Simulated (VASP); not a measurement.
Wanted: the native input for a VASP 6.6.1 run.

* Task: single point
* Functional: LDA
* Potentials or basis: VASP PAW LDA potentials, release 64 (F, K_sv)
* Cutoff: 720 eV
* k mesh: 1 × 1 × 1
* Occupations: gaussian, width 0.03 eV
* Spin: no spin polarisation
* Tolerance level: screening
* Purpose: forces
* Further INCAR settings: ALGO = Normal; EDIFF = 1e-06; NBANDS = 28; NELMDL = -8; ISIF = 0

The structure of FK lies in POSCAR:

```
KF
1.0
   11.0000000000      0.0000000000      0.0000000000
    0.0000000000     10.0000000000      0.0000000000
    0.0000000000      0.0000000000     10.0000000000
F K
1 1
Direct
    0.5858500000      0.4688700000      0.5502350000
    0.4165136400      0.5353300000      0.4605650000
```

This cell differs from its parent crystal: last atom moved by 0.04 Å along z.

These files were run (other wordings do the same):

INCAR

```
SYSTEM = KF
ALGO = Normal
EDIFF = 1E-6
EFERMI = MIDGAP
ENCUT = 720
GGA = CA
GGA_COMPAT = .FALSE.
ISIF = 0
ISMEAR = 0
LASPH = .TRUE.
LCHARG = .FALSE.
LREAL = .FALSE.
LWAVE = .FALSE.
NBANDS = 28
NELM = 120
NELMDL = -8
PREC = Accurate
SIGMA = 0.03
```

KPOINTS

```
k-points
0
Gamma
  1 1 1
```

Potentials or basis: VASP PAW LDA potentials, release 64 (F, K_sv).

Launch:

```sh
$ cat potpaw_LDA.64/F/POTCAR potpaw_LDA.64/K_sv/POTCAR > POTCAR
$ mpirun -np 1 vasp_gam > vasp.out
```

Results of the run:

```json
{
 "Largest force": "0.316 eV/Å",
 "Gap between the frontier levels": "3.86 eV"
}
```

Caveat: the cell differs from its parent crystal (last atom moved by 0.04 Å along z).

It took 2.6 min on 1 thread of Intel(R) Xeon(R) Platinum 8488C (Sapphire Rapids), on a shared host, peak memory 0.82 GiB.
